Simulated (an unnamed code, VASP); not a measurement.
# One calculation of Sb3As4, two programs

```
CELL_PARAMETERS angstrom
7.08508 0.00000 0.00000
-3.54254 6.13586 0.00000
0.00000 0.00000 21.25000
ATOMIC_POSITIONS crystal
As 0.16667 0.33333 0.34397
As 0.17473 0.83553 0.34399
As 0.67021 0.33209 0.34374
As 0.66885 0.82730 0.34399
As 0.33669 0.16977 0.40849
As 0.33674 0.66542 0.40940
As 0.83250 0.16088 0.40850
As 0.84121 0.66552 0.40854
Sb 0.66667 0.66667 0.58288
Sb 0.33423 0.99803 0.58294
Sb 0.00267 0.33468 0.58293
Sb 0.33478 0.33222 0.65897
Sb 0.99991 0.66623 0.65912
Sb 0.66887 0.00092 0.65901
```

Alike in both runs: task single point; functional PBE; k mesh 6 × 6 × 1; occupations gaussian, width 0.04 eV; no spin polarisation.

|  | VASP | unnamed code |
| --- | --- | --- |
| version | VASP 6.6.1 | unnamed code |
| potentials or method | VASP PAW PBE potentials, release 64 (As, Sb) | scalar-relativistic, plane waves, PAW |
| plane-wave cutoff (eV) | 400 | 420 |
| valence electrons in the cell | 70 | 210 |

|  | VASP | unnamed code | unnamed code less VASP |
| --- | --- | --- | --- |
| gap on the k mesh at the Fermi level (eV) | 1.12 | 1.10 | -0.019 |
| least direct gap on the mesh (eV) | 1.17 | 1.20 | +0.031 |
| rms of the force components (eV/Å) | 0.257 | 0.202 | -0.0550 |

Atom by atom the forces differ by 0.056 eV/Å (rms over components). The functional is the same, so the differences come from potentials, cutoffs and numerics. VASP's potentials hold 70 valence electrons a cell and the unnamed code's 210, so a difference there can come from the potentials and not from the codes.

Spin-orbit coupling is off throughout.

Run times:

|  | VASP | unnamed code |
| --- | --- | --- |
| wall time | not given | 12 s |
| run on | 1 core | 2 threads |
| processor | Intel Xeon 8259CL | AMD EPYC 7R13 (Zen 3) |
| GPUs | none | 1 NVIDIA H100 GPU |
| launch command | `mpirun -np 1 vasp_std > vasp.out` | not recorded |

Each run was timed once on a host shared with other jobs, which can slow it. A run may also have computed things that aren't shown. The unnamed code was a development build.
